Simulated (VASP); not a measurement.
Write the native input for VASP 6.6.1 that does the following.

- Task: single point
- Functional: PBE
- Dispersion: D3(BJ)
- Potentials or basis: VASP PAW PBE potentials, release 64 (Sn_d, O)
- Cutoff: 520 eV
- k mesh: 9 × 9 × 1
- Occupations: gaussian, width 0.02 eV
- Spin: no spin polarisation
- Dipole correction: yes
- Further INCAR settings: ALGO = Normal; EDIFF = 1e-06; NBANDS = 20; NELMDL = -8

The structure of SnO2 lies in POSCAR:

```
SnO2
1.0
    3.4720000000      0.0000000000      0.0000000000
   -1.7360000000      3.0068402019      0.0000000000
    0.0000000000      0.0000000000     32.0000000000
Sn O
1 2
Direct
    0.0000000000      0.0000000000      0.5000000000
    0.3333333333      0.6666666667      0.5339375000
    0.6666666667      0.3333333333      0.4660625000
```

One way to write it, as run:

INCAR

```
SYSTEM = SnO2
ALGO = Normal
DIPOL = 0.5 0.5 0.500
EDIFF = 1E-6
ENCUT = 520
GGA = PE
GGA_COMPAT = .FALSE.
IDIPOL = 3
ISIF = 2
ISMEAR = 0
IVDW = 12
LASPH = .TRUE.
LCHARG = .TRUE.
LDIPOL = .TRUE.
LELF = .TRUE.
LREAL = .FALSE.
LVACPOTAV = .TRUE.
LVHAR = .TRUE.
LWAVE = .FALSE.
NBANDS = 20
NELM = 120
NELMDL = -8
PREC = Accurate
SIGMA = 0.02
```

KPOINTS

```
k-points
0
G
  9 9 1
  0 0 0
```

Potentials or basis: VASP PAW PBE potentials, release 64 (Sn_d, O).

Run with:

```sh
$ cat potpaw_PBE.64/Sn_d/POTCAR potpaw_PBE.64/O/POTCAR > POTCAR
$ mpirun -np 1 vasp_std > vasp.out
```

It gave:

The largest force is 1.592 eV/Å, the band gap on the k mesh is 1.43 eV (least direct gap 1.70 eV) and the dispersion energy per atom is -0.099 eV. The ionisation potential of the upper face is 8.23 eV.

Caveat: spin-orbit coupling is left out, which moves the levels of the heavy elements.

Wall time 2.3 min on 1 thread of Intel(R) Xeon(R) Processor (Emerald Rapids), with other jobs on the host, peak memory 0.49 GiB.
